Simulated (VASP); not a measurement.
# La2N3O (Cmmm) in VASP: notebook

The runs below take La2N3O through single point, with PBE.

All numbers are computed with VASP 6.6.1; they aren't measurements. Logs are shortened: lines on timing, memory, paths and dates and some standing lists are left out, and cuts for length are marked.

### Step 1. The cell of the first run

It takes space group Cmmm (No. 65, orthorhombic). Conventional cell: a = 6.741 Å, b = 7.176 Å, c = 3.677 Å, α = 90.00°, β = 90.00°, γ = 90.00°. La (site symmetry 2/m) has 6 N at 2.46 to 2.73 Å and 4 O at 3.07 Å within 3.2 Å. Within 1.8 Å of N (site symmetry m2m) lie 1 N at 1.37 Å. Within 2.6 Å of N (site symmetry mmm) lie 4 N at 1.96 Å and 4 La at 2.46 Å. Within 4.1 Å of O (site symmetry mmm) lie 14 N at 2.90 to 4.03 Å and 8 La at 3.07 Å and 2 O at 3.68 Å.

The cell was generated, and may not be a known phase.

### Step 2. Single point, PBE

The input, INCAR:

```
SYSTEM = La2N3O
  PREC = Accurate
  ENCUT = 600
  EDIFF = 1E-6
  ISMEAR = 0
  SIGMA = 0.2
  LREAL = .False.
  LASPH = .True.
  NELM = 200
  ALGO = Normal
  ISIF = 2
  LWAVE = .False.
  LCHARG = .False.
  GGA = PE
  NBANDS = 30
  GGA_COMPAT = .False.
  LMAXMIX = 6
```

The input, KPOINTS:

```
Automatic mesh
0
Gamma
  4 4 4
  0 0 0
```

The input, POSCAR:

```
La2N3O
1.0
    3.3702547592     -3.5877537918      0.0000000000
    3.3702547592      3.5877537918      0.0000000000
    0.0000000000      0.0000000000      3.6769843097
La N O
2 3 1
Direct
    0.5000000000      0.0000000000      0.5000000000
    0.0000000000      0.5000000000      0.5000000000
    0.5951755641      0.4048244359      0.0000000000
    0.4048244359      0.5951755641      0.0000000000
    0.5000000000      0.5000000000      0.5000000000
    0.0000000000      0.0000000000      0.0000000000
```

Potentials or basis: VASP PAW PBE potentials, release 64 (La, N, O).

The run is started by

```
$ cat potpaw_PBE.64/La/POTCAR potpaw_PBE.64/N/POTCAR potpaw_PBE.64/O/POTCAR > POTCAR
$ mpirun -np 1 vasp_std > vasp.out
```

OUTCAR:

```text
SYSTEM = La2N3O
   PREC = Accurate
   ENCUT = 600
   EDIFF = 1E-6
   ISMEAR = 0
   LREAL = .False.
   LASPH = .True.
   NELM = 200
   ISIF = 2
   GGA = PE

 ion  position               nearest neighbor table
   1  0.500  0.000  0.500-   5 2.46   5 2.46   3 2.73   3 2.73   4 2.73   4 2.73   2 3.37   2 3.37
                             2 3.59   2 3.59
   2  0.000  0.500  0.500-   5 2.46   5 2.46   3 2.73   3 2.73   4 2.73   4 2.73   1 3.37   1 3.37
                             1 3.59   1 3.59
   3  0.595  0.405  0.000-   4 1.37   2 2.73   1 2.73   1 2.73   2 2.73
   4  0.405  0.595  0.000-   3 1.37   2 2.73   1 2.73   1 2.73   2 2.73
   5  0.500  0.500  0.500-   1 2.46   2 2.46   1 2.46   2 2.46
   6  0.000  0.000  0.000-

  LATTYP: Found a base centered orthorhombic cell.
 ALAT       =     6.7405095184
 B/A-ratio  =     1.0645348937
 C/A-ratio  =     0.5455053954

  Lattice vectors:

 A1 = (   3.3702547592,  -3.5877537918,   0.0000000000)
 A2 = (   3.3702547592,   3.5877537918,   0.0000000000)
 A3 = (   0.0000000000,   0.0000000000,   3.6769843097)

Analysis of symmetry for initial positions (statically):
=====================================================================
 Subroutine PRICEL returns:
 Original cell was already a primitive cell.

 Routine SETGRP: Setting up the symmetry group for a
 base centered orthorhombic supercell.

 Subroutine GETGRP returns: Found  8 space group operations
 (whereof  8 operations were pure point group operations)
 out of a pool of  8 trial point group operations.

The static configuration has the point symmetry D_2h.

Analysis of symmetry for dynamics (positions and initial velocities):
=====================================================================
 Subroutine PRICEL returns:
 Original cell was already a primitive cell.

 Routine SETGRP: Setting up the symmetry group for a
 base centered orthorhombic supercell.

 Subroutine GETGRP returns: Found  8 space group operations
 (whereof  8 operations were pure point group operations)
 out of a pool of  8 trial point group operations.

The dynamic configuration has the point symmetry D_2h.

 Subroutine INISYM returns: Found  8 space group operations
 (whereof  8 operations are pure point group operations),
 and found     1 'primitive' translations

----------------------------------------------------------------------------------------

                                     Primitive cell

[... 95 lines left out ...]
   LREAL  =      F    real-space projection
   EDIFFG = 0.1E-04   stopping-criterion for IOM
   NSW    =      0    number of steps for IOM
   IBRION =     -1    ionic relax: 0-MD 1-quasi-New 2-CG
   NFREE  =      0    steps in history (QN), initial steepest desc. (CG)
   ISIF   =      2    stress and relaxation
   ISYM   =      2    0-nonsym 1-usesym 2-fastsym
   POTIM  = 0.5000    time-step for ionic-motion
   TEBEG  =    0.0;   TEEND  =   0.0 temperature during run
   PSTRESS=    0.0 pullay stress
   NELECT =      43.0000    total number of electrons
   NUPDOWN=      -1.0000    fix difference up-down
   EMIN   =  10.00;   EMAX   =-10.00  energy-range for DOS
   EFERMI =   0.00;   METHOD = LEGACY
   ISMEAR =     0;   SIGMA  =   0.20  broadening in eV -4-tet -1-fermi 0-gaus
   EFERMI_NEDOS =   21; number of points for ismear=-14 and -15
   IALGO  =     38    algorithm
   IMIX   =      4    mixing-type and parameters
     AMIX     =   0.40;   BMIX     =  1.00
     AMIX_MAG =   1.60;   BMIX_MAG =  1.00
  volume/ion in A,a.u.               =      14.82       100.01
  Fermi-wavevector in a.u.,A,eV,Ry     =   1.284977  2.428254 22.465467  1.651165
  Thomas-Fermi vector in A             =   2.417138
   LORBIT       =      0    0 simple, 1 ext, 2 COOP (PROOUT), +10 PAW based schemes
   GGA     = PE    functional components
   LHFCALC =     F    Hartree Fock is set to
   AEXX    =    0.0000 exact exchange contribution
   IVDW    =     0    specifies the selected vdW correction
   LEPSILON=     F    determine dielectric tensor
   LRPA    =     F    only Hartree local field effects (RPA)
 non-spin polarized calculation
 Gauss-broadening in eV      SIGMA  =   0.20
  energy-cutoff  :      600.00
  volume of cell :       88.92
 maximum number of plane-waves:      2981
   NGX = 19   NGY = 19   NGZ = 15

 number of electron      42.9999996 magnetization

 Free energy of the ion-electron system (eV)
  ---------------------------------------------------
  ext. energy  EPLUGINS =         0.00000000
  ---------------------------------------------------
  free energy    TOTEN  =       -42.48885236 eV

  energy without entropy =      -42.45969284  energy(sigma->0) =      -42.47427260

 E-fermi :   8.5548     XC(G=0): -10.8095

 val. band max:        8.4885157619   @ k =   0.5000   0.0000   0.5000
 cond. band min:       8.5599074661   @ k =   0.0000   0.0000   0.5000
 fundamental gap:      0.0713917042
 Fermi energy:         8.5548256909

 k-point     1 :       0.0000    0.0000    0.0000
  band No.  band energies     occupation
      1     -24.2287      2.00000
      2     -23.8623      2.00000
      3     -11.9087      2.00000
      4      -9.2173      2.00000
      5      -8.4798      2.00000
      6      -8.2477      2.00000
[... 682 lines left out ...]
     29      10.7464      0.00000
     30      10.9273      0.00000

------------------------ aborting loop because EDIFF is reached ----------------------------------------

  FORCE on cell =-STRESS in cart. coord.  units (eV):
  Direction    XX          YY          ZZ          XY          YZ          ZX
  --------------------------------------------------------------------------------------
  -------------------------------------------------------------------------------------
  Total        0.0567288      0.0565018     -0.0681170      0.0000000      0.0000000      0.0000000
  in kB        1.0221329      1.0180418     -1.2273228      0.0000000      0.0000000      0.0000000
  external PRESSURE =       0.2709506 kB  Pullay stress =       0.0000000 kB

 VOLUME and BASIS-vectors are now :
 -----------------------------------------------------------------------------
  energy-cutoff  :      600.00
  volume of cell :       88.92
      direct lattice vectors                 reciprocal lattice vectors
     3.370254759 -3.587753792  0.000000000     0.148356737 -0.139362963  0.000000000
     3.370254759  3.587753792  0.000000000     0.148356737  0.139362963  0.000000000
     0.000000000  0.000000000  3.676984310     0.000000000  0.000000000  0.271961998

 POSITION                                       TOTAL-FORCE (eV/Angst)
 -----------------------------------------------------------------------------------
      1.68513     -1.79388      1.83849        -0.000000     -0.000000     -0.000000
      1.68513      1.79388      1.83849         0.000000     -0.000000     -0.000000
      3.37025     -0.68293      0.00000         0.000000     -0.146693      0.000000
      3.37025      0.68293      0.00000         0.000000      0.146693     -0.000000
      3.37025      0.00000      1.83849         0.000000      0.000000     -0.000000
      0.00000      0.00000      0.00000         0.000000     -0.000000     -0.000000
 -----------------------------------------------------------------------------------
    total drift:                                0.000000      0.000000     -0.000000

  FREE ENERGIE OF THE ION-ELECTRON SYSTEM (eV)
  ---------------------------------------------------
  free  energy   TOTEN  =       -42.4888523573 eV

  energy  without entropy=      -42.4596928393  energy(sigma->0) =      -42.47427260
```

stdout:

```text
POSCAR found type information on POSCAR LaN O
 POSCAR found :  3 types and       6 ions
 scaLAPACK will be used
 LDA part: xc-table for (Slater+PW92), standard interpolation
 POSCAR, INCAR and KPOINTS ok, starting setup
 FFT: planning ... GRIDC
 FFT: planning ... GRID_SOFT
 FFT: planning ... GRID
 WAVECAR not read
 entering main loop
```

Wall time 2.3 min (1 thread of Intel Xeon (Emerald Rapids), shared host); peak memory 0.26 GiB.

Results:

| Quantity | Value |
| --- | --- |
| Free energy | -42.4889 eV |
| Pressure | 0.0 GPa |
| Largest force | 0.147 eV/Å |
| Band gap on the k mesh | zero (an odd number of electrons rules out a gap without spin polarisation) |

Forces in eV/Å, atoms in the order of the input:
```
La   0.000  0.000  0.000
La   0.000  0.000  0.000
N    0.000 -0.147  0.000
N    0.000  0.147  0.000
N    0.000  0.000  0.000
O    0.000  0.000  0.000
```

Caveat: the k points lie up to 0.43 Å⁻¹ apart, too coarse for converged energies and pressures of a metal; spin-orbit coupling is left out, which moves the levels of the heavy elements; an odd number of electrons without spin polarisation forces a metal; a magnetic or distorted state may lie lower.

### Step 3. Single point, PBE

This run uses another cell than the first one, of 20.05 Å³/atom.

The input, INCAR:

```
SYSTEM = La2N3O
PREC     = Accurate       ! precision mode
ENCUT    = 600            ! plane-wave cutoff, eV
EDIFF    = 1E-6           ! SCF threshold, eV
ISMEAR   = 0              ! smearing method
SIGMA    = 0.2            ! smearing width, eV
LREAL    = .FALSE.        ! projectors in reciprocal space
LASPH    = .TRUE.         ! aspherical terms in the spheres
NELM     = 200            ! most SCF steps
ALGO     = Normal         ! electronic algorithm
ISIF     = 2              ! what is computed and relaxed
LWAVE    = .FALSE.        ! write WAVECAR
LCHARG   = .FALSE.        ! write CHGCAR
GGA      = PE             ! functional
NBANDS   = 30             ! bands
GGA_COMPAT= .FALSE.      
LMAXMIX  = 6              ! l up to which the mixer works
```

The input, KPOINTS:

```
regular mesh
0
G
  3 3 5
  0 0 0
```

The input, POSCAR:

```
La2N3O
1.0
    3.6155708566     -4.5947867953      0.0000000000
    3.6155708566      4.5947867953      0.0000000000
    0.0000000000      0.0000000000      3.6214169416
La N O
2 3 1
Direct
    0.2673212345      0.7326787655      0.0000000000
    0.7326787655      0.2673212345      0.0000000000
    0.0000000000      0.0000000000      0.0000000000
    0.5000000000      0.0000000000      0.5000000000
    0.0000000000      0.5000000000      0.5000000000
    0.5000000000      0.5000000000      0.0000000000
```

Potentials or basis: VASP PAW PBE potentials, release 64 (La, N, O).

The run is started by

```
$ cat potpaw_PBE.64/La/POTCAR potpaw_PBE.64/N/POTCAR potpaw_PBE.64/O/POTCAR > POTCAR
$ mpirun -np 1 vasp_std > vasp.out
```

Wall time 2.2 min (1 thread of Intel Xeon 8481C, shared host); peak memory 0.28 GiB.

The run converged. Its results:

```yaml
Free_energy: -38.7410 eV
Pressure: -0.1 GPa
Largest_force: 0.012 eV/Å
Band_gap_on_the_k_mesh: zero (an odd number of electrons rules out a gap without spin polarisation)
```

Forces in eV/Å, atoms in the order of the input:
```
La   0.000 -0.012  0.000
La   0.000  0.012  0.000
N    0.000  0.000  0.000
N    0.000  0.000  0.000
N    0.000  0.000  0.000
O    0.000  0.000  0.000
```

Stress tensor (GPa, compression positive):
```
 0.02  0.00  0.00
 0.00 -0.19  0.00
 0.00  0.00 -0.03
```

Levels at points of the mesh, in eV from the Fermi level:
```tsv
k point	band 19	band 20	band 21	band 22	band 23	band 24	band 25	band 26
(0.00, 0.00, 0.00)	-0.11	-0.02	-0.01	0.18	0.50	0.67	2.19	4.70
```

Caveat: the k points lie up to 0.37 Å⁻¹ apart, too coarse for converged energies and pressures of a metal; spin-orbit coupling is left out, which moves the levels of the heavy elements; an odd number of electrons without spin polarisation forces a metal; a magnetic or distorted state may lie lower.

The gap in the log of VASP goes by the Fermi energy; the results here count the filled bands.